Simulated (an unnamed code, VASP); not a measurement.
This is a calculation of Cu2O for VASP 6.6.1.

The input POSCAR:

```
Cu2O
1.0
    4.3160590603      0.0000000000      0.0000000000
    0.0000000000      4.3160590603      0.0000000000
    0.0000000000      0.0000000000      4.3160590603
Cu O
4 2
Direct
    0.7500000000      0.2500000000      0.7500000000
    0.7500000000      0.7500000000      0.2500000000
    0.2500000000      0.7500000000      0.7500000000
    0.2500000000      0.2500000000      0.2500000000
    0.5000000000      0.5000000000      0.5000000000
    0.0000000000      0.0000000000      0.0000000000
```

The input INCAR.step1:

```
SYSTEM = Cu2O
ALGO     = Normal         ! electronic algorithm
EDIFF    = 1E-5           ! SCF threshold, eV
ENCUT    = 660            ! plane-wave cutoff, eV
GGA      = PE             ! functional
GGA_COMPAT= .FALSE.      
ISMEAR   = -1             ! smearing method
LASPH    = .TRUE.         ! aspherical terms in the spheres
LCHARG   = .FALSE.        ! write CHGCAR
LREAL    = .FALSE.        ! projectors in reciprocal space
LWAVE    = .TRUE.         ! write WAVECAR
NBANDS   = 37             ! bands
NELM     = 120            ! most SCF steps
PREC     = Accurate       ! precision mode
SIGMA    = 0.05           ! smearing width, eV
```

INCAR.step2

```
SYSTEM = Cu2O
ALGO     = Normal         ! electronic algorithm
BPARAM   = 11.95        
CPARAM   = 0.0093       
EDIFF    = 1E-6           ! SCF threshold, eV
ENCUT    = 660            ! plane-wave cutoff, eV
GGA_COMPAT= .FALSE.      
ISIF     = 2              ! what is computed and relaxed
ISMEAR   = -1             ! smearing method
ISTART   = 1            
IVDW_NL  = 2            
LASPH    = .TRUE.         ! aspherical terms in the spheres
LCHARG   = .FALSE.        ! write CHGCAR
LMIXTAU  = .TRUE.       
LREAL    = .FALSE.        ! projectors in reciprocal space
LUSE_VDW = .TRUE.       
LWAVE    = .FALSE.        ! write WAVECAR
METAGGA  = R2SCAN         ! meta-GGA
NBANDS   = 37             ! bands
NELM     = 120            ! most SCF steps
PREC     = Accurate       ! precision mode
SIGMA    = 0.05           ! smearing width, eV
```

File KPOINTS:

```
k-points
0
G
  6 6 6
  0 0 0
```

Potentials or basis: VASP PAW PBE potentials, release 64 (Cu, O).

Run with:

```sh
$ cat potpaw_PBE.64/Cu/POTCAR potpaw_PBE.64/O/POTCAR > POTCAR
$ cp INCAR.step1 INCAR
$ mpirun -np 1 vasp_std > vasp.out
$ cp INCAR.step2 INCAR
$ mpirun -np 1 vasp_std > vasp.out
```

Q: Set up the same calculation for the unnamed code. Potentials there: unnamed-code PAW.

A: As run (the cutoff follows the program's own potentials):

File input.yaml:

```yaml
crystal:
  lattice:
    - [4.3160590603, 0.0, 0.0]
    - [0.0, 4.3160590603, 0.0]
    - [0.0, 0.0, 4.3160590603]
  atoms:
    - { symbol: Cu, position: [0.75, 0.25, 0.75] }
    - { symbol: Cu, position: [0.75, 0.75, 0.25] }
    - { symbol: Cu, position: [0.25, 0.75, 0.75] }
    - { symbol: Cu, position: [0.25, 0.25, 0.25] }
    - { symbol: O, position: [0.5, 0.5, 0.5] }
    - { symbol: O, position: [0.0, 0.0, 0.0] }
hamiltonian:
  xc: r2scan
  pseudopotentials: { kind: paw }
  dispersion: rvv10
kpoints:
  mp_grid: { grid: [6, 6, 6] }
scf:
  occupations: { method: fermi_dirac, width: 0.05 }
output:
  forces: true
  stress: true
  eigenvalues: true
```

Potentials or basis: unnamed-code PAW.

Launch:

```sh
$ dft run input.yaml --threads 2 --pin off --max-ram 5120MiB --backend cpu --events-out ev --progress --plain --runs-dir out
```

Both were run:

|  | VASP | unnamed code | unnamed code less VASP |
| --- | --- | --- | --- |
| gap on the k mesh at the Fermi level (eV) | 0.67 | 0.67 | +0.005 |
| least direct gap on the mesh (eV) | 0.67 | 0.67 | +0.005 |
| pressure (GPa) | -6.2 | -7.0 | -0.76 |

VASP's potentials were made for PBE, not for r2SCAN. VASP's potentials hold 56 valence electrons a cell and the unnamed code's 88, so a difference there can come from the potentials and not from the codes.

Run times:

- unnamed code: 7.7 s of wall time on 2 threads of an Arm Neoverse V1, started by `dft run input.yaml --threads 2 --pin off --max-ram 5120MiB --backend cpu --events-out ev --progress --plain --runs-dir out`.

Each time is that of a single run on a host shared with other jobs, which can slow it. A time includes anything else that the run computed. The unnamed code was a development build.
